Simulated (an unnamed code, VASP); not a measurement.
# One calculation of SnSe2, two programs

File INCAR:

```
SYSTEM = SnSe2
ALGO     = Normal         ! electronic algorithm
DIPOL    = 0.5 0.5 0.299
EDIFF    = 1E-6           ! SCF threshold, eV
ENCUT    = 520            ! plane-wave cutoff, eV
GGA      = PE             ! functional
IDIPOL   = 3            
ISIF     = 2              ! what is computed and relaxed
ISMEAR   = -1             ! smearing method
LASPH    = .TRUE.         ! aspherical terms in the spheres
LCHARG   = .FALSE.        ! write CHGCAR
LDIPOL   = .TRUE.       
LREAL    = .FALSE.        ! projectors in reciprocal space
LWAVE    = .FALSE.        ! write WAVECAR
NBANDS   = 20             ! bands
NELM     = 60             ! most SCF steps
PREC     = Accurate       ! precision mode
SIGMA    = 0.02           ! smearing width, eV
```

Contents of KPOINTS:

```
k-points
0
G
  12 12 1
  0 0 0
```

The input POSCAR:

```
SnSe2
1.0
    3.9502491198      0.0000000000      0.0000000000
   -1.9751245599      3.4210160890      0.0000000000
    0.0000000000      0.0000000000     30.0650267632
Sn Se
1 2
Direct
    0.0000000000      0.0000000000      0.2993511388
    0.3333333333      0.6666666667      0.3504234630
    0.6666666667      0.3333333333      0.2482788146
```

Input for the unnamed code:

```yaml
crystal:
  lattice:
    - [3.9502491198, 0.0, 0.0]
    - [-1.9751245599, 3.421016089, 0.0]
    - [0.0, 0.0, 30.0650267632]
  atoms:
    - { symbol: Sn, position: [0.0, 0.0, 0.2993511388] }
    - { symbol: Se, position: [0.3333333333, 0.6666666667, 0.350423463] }
    - { symbol: Se, position: [0.6666666667, 0.3333333333, 0.2482788146] }
  periodic: [true, true, false]
kpoints:
  mp_grid: { grid: [12, 12, 1] }
  band_path:
    path:
      - [0.0, 0.0, 0.0]
      - [0.5, 0.0, 0.0]
      - [0.3333333333, 0.3333333333, 0.0]
      - [0.0, 0.161458, 0.0]
      - [0.0, 0.5, 0.0]
    npoints: 1
hamiltonian:
  xc: pbe
scf:
  occupations: { method: fermi_dirac, width: 0.02 }
  n_extra_bands: 4
output:
  forces: true
  stress: true
  eigenvalues: true
  write_density: true
  write_potential: true
  elf: true
  volumetric_format: npy
```

Change from the starting cell: hydrostatic strain +3.0%.

Alike in both runs: task single point; functional PBE; k mesh 12 × 12 × 1; occupations fermi-dirac, width 0.02 eV; no spin polarisation.

```csv
,VASP,unnamed code
version,VASP 6.6.1,unnamed code
potentials or method,"VASP PAW PBE potentials, release 64 (Sn_d, Se)","plane waves, PAW"
plane-wave cutoff (eV),520,420
valence electrons in the cell,26,46
```

The unnamed code gave:

- gap on the k mesh at the Fermi level (eV): 0.94
- rms of the force components (eV/Å): 0.132

Question: Estimate VASP's values.

Answer: gap on the k mesh at the Fermi level (eV): 0.94; rms of the force components (eV/Å): 0.138.

Atom by atom the forces differ by 0.005 eV/Å (rms over components). VASP's potentials hold 26 valence electrons a cell and the unnamed code's 46, so a difference there can come from the potentials and not from the codes. The unnamed code's warnings: xc potential rough in thin density.

Time and hardware:

|  | unnamed code | VASP |
| --- | --- | --- |
| wall time | 5.9 s | not given |
| run on | 2 threads | 1 core |
| processor | AMD EPYC 7R13 (Zen 3) | Intel Xeon Platinum 8259CL (Skylake/Cascade Lake) |
| launch command | `dft run input.yaml --threads 2 --pin off --max-ram 20275MiB --backend cpu --events-out ev --progress --plain --runs-dir out` | `mpirun -np 1 vasp_std > vasp.out` |

Each run was timed once on a shared host, so it is rough. A run may also have computed things that aren't shown. The unnamed code was a development build.
